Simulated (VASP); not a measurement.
# GaP (F-43m) in VASP: single point with HSE06

Aim: the single point of GaP with HSE06.

Everything below comes from runs of VASP 6.6.1. Logs are shortened: lines on timing, memory, paths and dates and some standing lists are left out, and cuts for length are marked.

### 1 The cell of the first run

The structure is cubic, space group F-43m (No. 216). Conventional cell: a = 5.451 Å, b = 5.451 Å, c = 5.451 Å, α = 90.00°, β = 90.00°, γ = 90.00°. Ga (site symmetry -43m) has 4 P at 2.36 Å within 3.1 Å. Within 3.1 Å of P (site symmetry -43m) lie 4 Ga at 2.36 Å.

### 2 Single point, HSE06

Input file POSCAR:

```
GaP
1.0
    0.0000000000      2.7255000000      2.7255000000
    2.7255000000      0.0000000000      2.7255000000
    2.7255000000      2.7255000000      0.0000000000
Ga P
1 1
Direct
    0.0000000000      0.0000000000      0.0000000000
    0.2500000000      0.2500000000      0.2500000000
```

Input file INCAR.step1:

```
PREC = Accurate
ENCUT = 520
EDIFF = 1E-5
ISMEAR = 0
SIGMA = 0.03
LREAL = False
LASPH = True
NELM = 60
ALGO = Normal
ISIF = 2
LWAVE = True
NBANDS = 16
GGA = PE
KPAR = 4
```

Input file INCAR.step2:

```
PREC = Accurate
ENCUT = 520
EDIFF = 1E-6
ISMEAR = 0
SIGMA = 0.03
LREAL = False
LASPH = True
NELM = 60
ALGO = Normal
ISIF = 2
LWAVE = False
LCHARG = True
GGA = PE
LHFCALC = True
HFSCREEN = 0.2079
PRECFOCK = Normal
LVHAR = True
NBANDS = 16
ISTART = 1
KPAR = 4
```

Input file KPOINTS:

```
regular mesh
0
Gamma
  8 8 8
```

Potentials or basis: VASP PAW PBE potentials, release 64 (Ga_d, P).

Launch:

```bash
$ cat potpaw_PBE.64/Ga_d/POTCAR potpaw_PBE.64/P/POTCAR > POTCAR
$ cp INCAR.step1 INCAR
$ mpirun -np 4 vasp_std > vasp.out
$ cp INCAR.step2 INCAR
$ mpirun -np 4 vasp_std > vasp.out
```

OUTCAR:

```text
PREC = Accurate
   ENCUT = 520
   EDIFF = 1E-6
   ISMEAR = 0
   LREAL = False
   LASPH = True
   NELM = 60
   ISIF = 2
   GGA = PE
   LHFCALC = True
   HFSCREEN = 0.2079
   PRECFOCK = Normal
   ISTART = 1

 ion  position               nearest neighbor table
   1  0.000  0.000  0.000-   2 2.36   2 2.36   2 2.36   2 2.36
   2  0.250  0.250  0.250-   1 2.36   1 2.36   1 2.36   1 2.36

  LATTYP: Found a face centered cubic cell.
 ALAT       =     5.4510000000

  Lattice vectors:

 A1 = (   0.0000000000,   2.7255000000,   2.7255000000)
 A2 = (   2.7255000000,   0.0000000000,   2.7255000000)
 A3 = (   2.7255000000,   2.7255000000,   0.0000000000)

Analysis of symmetry for initial positions (statically):
=====================================================================
 Subroutine PRICEL returns:
 Original cell was already a primitive cell.

 Routine SETGRP: Setting up the symmetry group for a
 face centered cubic supercell.

 Subroutine GETGRP returns: Found 24 space group operations
 (whereof 24 operations were pure point group operations)
 out of a pool of 48 trial point group operations.

The static configuration has the point symmetry T_d .

Analysis of symmetry for dynamics (positions and initial velocities):
=====================================================================
 Subroutine PRICEL returns:
 Original cell was already a primitive cell.

 Routine SETGRP: Setting up the symmetry group for a
 face centered cubic supercell.

 Subroutine GETGRP returns: Found 24 space group operations
 (whereof 24 operations were pure point group operations)
 out of a pool of 48 trial point group operations.

The dynamic configuration has the point symmetry T_d .

 Subroutine INISYM returns: Found 24 space group operations
 (whereof 24 operations are pure point group operations),
 and found     1 'primitive' translations

----------------------------------------------------------------------------------------

                                     Primitive cell

  volume of cell :      40.4919

  direct lattice vectors                    reciprocal lattice vectors
     0.000000000  2.725500000  2.725500000    -0.183452578  0.183452578  0.183452578
     2.725500000  0.000000000  2.725500000     0.183452578 -0.183452578  0.183452578
     2.725500000  2.725500000  0.000000000     0.183452578  0.183452578 -0.183452578

  length of vectors
     3.854439064  3.854439064  3.854439064     0.317749185  0.317749185  0.317749185

  position of ions in fractional coordinates (direct lattice)
     0.000000000  0.000000000  0.000000000
     0.250000000  0.250000000  0.250000000

  ion indices of the primitive-cell ions
   primitive index   ion index
                 1           1
                 2           2

----------------------------------------------------------------------------------------

 KPOINTS: regular mesh

Automatic generation of k-mesh.
 Grid dimensions read from file:
 generate k-points for:    8    8    8

 Generating k-lattice:

  Cartesian coordinates                     Fractional coordinates (reciprocal lattice)
    -0.022931572  0.022931572  0.022931572     0.125000000  0.000000000  0.000000000
     0.022931572 -0.022931572  0.022931572     0.000000000  0.125000000  0.000000000
     0.022931572  0.022931572 -0.022931572     0.000000000  0.000000000  0.125000000

  Length of vectors
     0.039718648  0.039718648  0.039718648

  Shift w.r.t. Gamma in fractional coordinates (k-lattice)
     0.000000000  0.000000000  0.000000000

 Subroutine IBZKPT returns following result:
 ===========================================

 Found     29 irreducible k-points:

 Following reciprocal coordinates:
            Coordinates               Weight
  0.000000  0.000000  0.000000      1.000000
  0.125000  0.000000  0.000000      8.000000
  0.250000  0.000000  0.000000      8.000000
  0.375000  0.000000  0.000000      8.000000
  0.500000  0.000000  0.000000      4.000000
  0.125000  0.125000  0.000000      6.000000
[... 16 lines left out ...]
  0.500000  0.250000  0.125000     48.000000
 -0.375000  0.250000  0.125000     24.000000
 [... further k-points ...]
   k-points           NKPTS =     29   k-points in BZ     NKDIM =    512   number of bands    NBANDS=     16
   number of dos      NEDOS =    301   number of ions     NIONS =      2
   total plane-waves  NPLWV =  27000
   dimension x,y,z NGX =    30 NGY =   30 NGZ =   30
   dimension x,y,z NGXF=    60 NGYF=   60 NGZF=   60
   ions per type =               1   1
   NGX,Y,Z   is equivalent  to a cutoff of  12.94, 12.94, 12.94 a.u.
   NGXF,Y,Z  is equivalent  to a cutoff of  25.88, 25.88, 25.88 a.u.
 SYSTEM =  unknown system
   PREC   = accura    normal or accurate (medium, high low for compatibility)
   ISTART =      1    job   : 0-new  1-cont  2-samecut
   ICHARG =      0    charge: 1-file 2-atom 10-const
   ISPIN  =      1    spin polarized calculation?
   LNONCOLLINEAR =      F non collinear calculations
   LSORBIT =      F    spin-orbit coupling
   LASPH  =      T    aspherical Exc in radial PAW
   ENCUT  =  520.0 eV  38.22 Ry    6.18 a.u.   7.17  7.17  7.17*2*pi/ulx,y,z
   NELM   =     60;   NELMIN=  2; NELMDL=  0     # of ELM steps
   EDIFF  = 0.1E-05   stopping-criterion for ELM
   LREAL  =      F    real-space projection
   EDIFFG = 0.1E-04   stopping-criterion for IOM
   NSW    =      0    number of steps for IOM
   IBRION =     -1    ionic relax: 0-MD 1-quasi-New 2-CG
   NFREE  =      0    steps in history (QN), initial steepest desc. (CG)
   ISIF   =      2    stress and relaxation
   ISYM   =      3    0-nonsym 1-usesym 2-fastsym
   POTIM  = 0.5000    time-step for ionic-motion
   TEBEG  =    0.0;   TEEND  =   0.0 temperature during run
   PSTRESS=    0.0 pullay stress
   NELECT =      18.0000    total number of electrons
   NUPDOWN=      -1.0000    fix difference up-down
   EMIN   =  10.00;   EMAX   =-10.00  energy-range for DOS
   EFERMI =   0.00;   METHOD = LEGACY
   ISMEAR =     0;   SIGMA  =   0.03  broadening in eV -4-tet -1-fermi 0-gaus
   EFERMI_NEDOS =   21; number of points for ismear=-14 and -15
   IALGO  =     38    algorithm
   IMIX   =      1    mixing-type and parameters
     AMIX     =   0.40;   BMIX     =  1.00
     AMIX_MAG =   1.60;   BMIX_MAG =  1.00
  volume/ion in A,a.u.               =      20.25       136.63
  Fermi-wavevector in a.u.,A,eV,Ry     =   1.249423  2.361067 21.239480  1.561058
  Thomas-Fermi vector in A             =   2.383464
   LORBIT       =      0    0 simple, 1 ext, 2 COOP (PROOUT), +10 PAW based schemes
   GGA     = PE    functional components
   LHFCALC =     T    Hartree Fock is set to
   PRECFOCK=normal    Normal, Fast or Accurate (Low or Medium for compatibility)
   ENCUT4O =  -1.0   cutoff for four orbital integrals eV
   NKREDX  =     1    reduce k-point grid by
   NKREDY  =     1    reduce k-point grid by
   NKREDZ  =     1    reduce k-point grid by
   AEXX    =    0.2500 exact exchange contribution
   HFSCREEN=    0.2079 screening length (either q_TF or 0.3 A-1)
   HFSCREENC=   0.2079 screening length for correlation (either q_TF or 0.3 A-1)
   ENCUTFOCK=  -1.0 apply spherical cutoff to Coloumb kernel
   IVDW    =     0    specifies the selected vdW correction
   LEPSILON=     F    determine dielectric tensor
   LRPA    =     F    only Hartree local field effects (RPA)
 non-spin polarized calculation
 Gauss-broadening in eV      SIGMA  =   0.03
  energy-cutoff  :      520.00
  volume of cell :       40.49
 maximum number of plane-waves:      1106
 NGX is ok and might be reduce to    30

 number of electron      17.9999989 magnetization

 Free energy of the ion-electron system (eV)
  ---------------------------------------------------
  ext. energy  EPLUGINS =         0.00000000
  ---------------------------------------------------
  free energy    TOTEN  =       -10.79086548 eV

  energy without entropy =      -10.79086548  energy(sigma->0) =      -10.79086548

 E-fermi :   4.4320     XC(G=0):  -8.1575

 val. band max:        4.2112525860   @ k =   0.0000   0.0000   0.0000
 cond. band min:       6.5020021483   @ k =   0.5000   0.5000   0.0000
 fundamental gap:      2.2907495623
 Fermi energy:         4.4319517817

 k-point     1 :       0.0000    0.0000    0.0000
  band No.  band energies     occupation
      1     -12.8403      2.00000
      2     -12.8403      2.00000
      3     -12.8403      2.00000
      4     -12.7393      2.00000
      5     -12.7393      2.00000
      6      -9.5701      2.00000
[... 8 lines left out ...]
     15      15.1125      0.00000
     16      15.1125      0.00000

 k-point     2 :       0.1250    0.0000    0.0000
  band No.  band energies     occupation
      1     -12.8491      2.00000
      2     -12.8360      2.00000
      3     -12.8360      2.00000
      4     -12.7394      2.00000
      5     -12.7394      2.00000
      6      -9.3537      2.00000
[... 8 lines left out ...]
     15      14.4229      0.00000
     16      15.0129      0.00000

 k-point     3 :       0.2500    0.0000    0.0000
  band No.  band energies     occupation
      1     -12.8697      2.00000
      2     -12.8267      2.00000
      3     -12.8267      2.00000
      4     -12.7385      2.00000
      5     -12.7385      2.00000
      6      -8.7361      2.00000
[... 8 lines left out ...]
     15      14.2353      0.00000
     16      15.1504      0.00000

 k-point     4 :       0.3750    0.0000    0.0000
  band No.  band energies     occupation
      1     -12.8896      2.00000
      2     -12.8192      2.00000
      3     -12.8192      2.00000
      4     -12.7357      2.00000
      5     -12.7357      2.00000
      6      -7.8715      2.00000
[... 8 lines left out ...]
     15      15.5502      0.00000
     16      15.5502      0.00000
[... 324 lines left out ...]
 k-point    22 :       0.3750    0.2500    0.1250
  band No.  band energies     occupation
      1     -12.8891      2.00000
      2     -12.8156      2.00000
      3     -12.8121      2.00000
      4     -12.7488      2.00000
      5     -12.7316      2.00000
      6      -8.2062      2.00000
[... 8 lines left out ...]
     15      16.5785      0.00000
     16      17.8938      0.00000

 k-point    23 :       0.5000    0.2500    0.1250
  band No.  band energies     occupation
      1     -12.9004      2.00000
      2     -12.8119      2.00000
      3     -12.8036      2.00000
      4     -12.7473      2.00000
      5     -12.7319      2.00000
      6      -7.3904      2.00000
[... 8 lines left out ...]
     15      17.0187      0.00000
     16      18.2745      0.00000

 k-point    24 :      -0.3750    0.2500    0.1250
  band No.  band energies     occupation
      1     -12.9044      2.00000
      2     -12.8113      2.00000
      3     -12.8004      2.00000
      4     -12.7445      2.00000
      5     -12.7335      2.00000
      6      -6.9022      2.00000
[... 8 lines left out ...]
     15      17.3777      0.00000
     16      18.0573      0.00000

 [... further k-points ...]

------------------------ aborting loop because EDIFF is reached ----------------------------------------

  FORCE on cell =-STRESS in cart. coord.  units (eV):
  Direction    XX          YY          ZZ          XY          YZ          ZX
  --------------------------------------------------------------------------------------
  -------------------------------------------------------------------------------------
  Total        0.1290814      0.1290814      0.1290814      0.0000000     -0.0000000     -0.0000000
  in kB        5.1074704      5.1074704      5.1074704      0.0000000     -0.0000000     -0.0000000
  external PRESSURE =       5.1074704 kB  Pullay stress =       0.0000000 kB

 VOLUME and BASIS-vectors are now :
 -----------------------------------------------------------------------------
  energy-cutoff  :      520.00
  volume of cell :       40.49
      direct lattice vectors                 reciprocal lattice vectors
     0.000000000  2.725500000  2.725500000    -0.183452578  0.183452578  0.183452578
     2.725500000  0.000000000  2.725500000     0.183452578 -0.183452578  0.183452578
     2.725500000  2.725500000  0.000000000     0.183452578  0.183452578 -0.183452578

 POSITION                                       TOTAL-FORCE (eV/Angst)
 -----------------------------------------------------------------------------------
      0.00000      0.00000      0.00000         0.000000      0.000000      0.000000
      1.36275      1.36275      1.36275        -0.000000     -0.000000     -0.000000
 -----------------------------------------------------------------------------------
    total drift:                               -0.000021     -0.000019     -0.000014

  FREE ENERGIE OF THE ION-ELECTRON SYSTEM (eV)
  ---------------------------------------------------
  free  energy   TOTEN  =       -10.7908654765 eV

  energy  without entropy=      -10.7908654765  energy(sigma->0) =      -10.79086548
```

Wall time 54 min (4 MPI ranks of AMD EPYC 7R13 (Zen 3), shared host); peak memory 0.29 GiB.

What came out:

```
Free energy            : -10.7909 eV
Pressure               : 0.5 GPa
Band gap on the k mesh : 2.29 eV (least direct gap 2.79 eV)
```

Caveat: the PAW data sets were made with another functional, which shifts forces and pressure a little.
